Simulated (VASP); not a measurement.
A run of VASP 6.6.1:

The input INCAR:

```
SYSTEM = AsP
  PREC = Accurate
  ENCUT = 500
  EDIFF = 1E-6
  ISMEAR = 0
  SIGMA = 0.01
  LREAL = .FALSE.
  LASPH = .TRUE.
  NELM = 120
  ALGO = Normal
  ISIF = 2
  LWAVE = .FALSE.
  LCHARG = .FALSE.
  NBANDS = 18
  GGA_COMPAT = .FALSE.
```

The input KPOINTS:

```
Automatic mesh
0
G
  6 6 4
  0 0 0
```

Contents of POSCAR:

```
AsP
1.0
    5.6504800000     -1.7566600000      0.0000000000
    5.6504800000      1.7566600000      0.0000000000
   -0.1858800000      0.0000000000      4.6476500000
P As
2 2
Direct
    0.0947000000      0.0947000000      0.0728700000
    0.9053000000      0.9053000000      0.9271300000
    0.3943400000      0.3943400000      0.5823200000
    0.6056600000      0.6056600000      0.4176800000
```

Potentials or basis: VASP PAW LDA potentials, release 64 (P, As).

Command:

```console
$ cat potpaw_LDA.64/P/POTCAR potpaw_LDA.64/As/POTCAR > POTCAR
$ mpirun -np 1 vasp_std > vasp.out
```

Hardware: 1 thread of Intel Xeon 8481C (shared host).

**Question.** How long does it take, and how much memory?

**Answer.** Run time: 92 s on 1 thread of Intel Xeon 8481C, with other jobs on the host, peak memory 0.25 GiB. Counts: scf iterations 12, k points 47.
